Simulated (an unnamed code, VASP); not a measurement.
**One calculation of WS2, two programs**

```xyz
6
Lattice="3.1814 0.0000 0.0000 -1.5907 2.7552 0.0000 0.0000 0.0000 23.6881" Properties=species:S:1:pos:R:3 pbc="T T T"
W     0.0000    1.8368   15.1117
W     1.5907    0.9184    8.5764
S     0.0000    1.8368    7.0174
S     1.5907    0.9184   13.2521
S     0.0000    1.8368   10.1361
S     1.5907    0.9184   16.6707
```

Alike in both runs: task single point; functional r2SCAN; k mesh 12 × 12 × 2; occupations gaussian, width 0.05 eV; no spin polarisation.

|  | VASP | unnamed code |
| --- | --- | --- |
| version | VASP 6.6.1 | unnamed code |
| potentials or method | VASP PAW PBE potentials, release 64 (W_sv, S) | scalar-relativistic, plane waves, PAW |
| plane-wave cutoff (eV) | 520 | 500 |
| valence electrons in the cell | 52 | 52 |

VASP gave:

- gap on the k mesh at the Fermi level (eV): 1.39
- least direct gap on the mesh (eV): 1.84
- rms of the force components (eV/Å): 1.234

Q: Which values does the unnamed code return?

A: gap on the k mesh at the Fermi level (eV): 1.39; least direct gap on the mesh (eV): 1.83; rms of the force components (eV/Å): 1.237.

VASP's potentials were made for PBE, not for r2SCAN. Atom by atom the forces differ by 0.009 eV/Å (rms over components).

Spin-orbit coupling is off throughout.

Cost of the runs:

|  | VASP | unnamed code |
| --- | --- | --- |
| wall time | not given | 45 s |
| run on | 1 core | 1 thread |
| processor | Intel Xeon Platinum 8259CL (Skylake/Cascade Lake) | Intel Xeon at 2.7 GHz |
| launch command | `mpirun -np 1 vasp_std > vasp.out` | `dft run input.yaml --threads 1 --pin off --max-ram 2560MiB --backend cpu --events-out ev --progress --plain --runs-dir out` |

Each time is that of a single run on a host shared with other jobs, which can slow it. A run may also have computed things that aren't shown. The unnamed code was a development build. These times show the scale of the cost.
